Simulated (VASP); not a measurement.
The system is SiO2, a slab with vacuum.

```
Si O
1.0
     2.59897    0.00000    0.00000
    -1.29949    2.25077    0.00000
     0.00000    0.00000   28.12908
Si O
1 2
Cartesian
  0.0000 1.5005 9.0000
  1.2995 0.7503 10.0700
  1.2995 0.7503 7.9300
```

Base run:

```yaml
Program: VASP 6.6.1
Functional: PBE
Potentials_or_basis: VASP PAW PBE potentials, release 64 (Si, O)
Cutoff: 520 eV
k_mesh: 12 × 12 × 1
Occupations: gaussian, width 0.01 eV
Spin: no spin polarisation
```

Its results: band gap on the k mesh 3.46 eV (least direct gap 4.12 eV); largest force 0.777 eV/Å.

**Question.** The run is repeated on the same cell with these changes: functional from PBE to r2SCAN; cutoff from 520 eV to 580 eV; further incar settings from ALGO = Normal; EDIFF = 1e-06; NBANDS = 15; NELMDL = -8 to ALGO = Normal; EDIFF = 1e-06; NBANDS = 15. What comes out?

**Answer.** Band gap on the k mesh 4.22 eV (least direct gap 4.90 eV); largest force 0.041 eV/Å.

Caveats: the PAW data sets were made with another functional, which shifts forces and pressure a little (at least some runs).

A k mesh can miss the band edges.

Wall time of the runs with 3 atoms in the input: PBE single point, 78 s on one MPI rank of Intel Xeon (Emerald Rapids); r2SCAN single point, 4.2 min on one MPI rank of Intel Xeon 8481C. Launch command: `mpirun -np 1 vasp_std > vasp.out`. This isn't a like-for-like benchmark. The hosts were shared, so the times are rough.
